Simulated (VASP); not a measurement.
Set up this calculation in VASP 6.6.1, as the native input.

```
Task                   : single point
Functional             : PBE
Potentials or basis    : VASP PAW PBE potentials, release 64 (Co)
Cutoff                 : 520 eV
k mesh                 : 15 × 15 × 8
Occupations            : fermi-dirac, width 0.08 eV
Spin                   : no spin polarisation
Dipole correction      : no
Further INCAR settings : ALGO = Normal; EDIFF = 1e-07; NBANDS = 16
```

The structure of Co lies in POSCAR:

```
Co
1.0
    2.4873648738      0.0000000000      0.0000000000
   -1.2436824369      2.1541211692      0.0000000000
    0.0000000000      0.0000000000      4.0632895034
Co
2
Direct
    0.6666666667      0.3333333333      0.2598610000
    0.3333333333      0.6666666667      0.7401390000
```

The input as run:

INCAR

```
  PREC = Accurate
  ENCUT = 520
  EDIFF = 1E-7
  ISMEAR = -1
  SIGMA = 0.08
  LREAL = False
  LASPH = True
  NELM = 60
  ALGO = Normal
  ISIF = 2
  LWAVE = False
  LCHARG = False
  GGA = PE
  NBANDS = 16
```

KPOINTS

```
Automatic mesh
0
Gamma
  15 15 8
```

Potentials or basis: VASP PAW PBE potentials, release 64 (Co).

Command:

```console
$ cat potpaw_PBE.64/Co/POTCAR > POTCAR
$ mpirun -np 1 vasp_std > vasp.out
```

It gave:

```json
{
 "Pressure": "-10.9 GPa",
 "Largest force": "0.570 eV/Å",
 "Band gap on the k mesh": "zero (band 9 reaches 10.42 eV, above the bottom of band 10 at 9.05 eV)"
}
```

Caveat: the run has no spin polarisation.

It took 37 s on 1 thread of Intel Xeon 6975P-C, with other jobs on the host, peak memory 0.17 GiB.
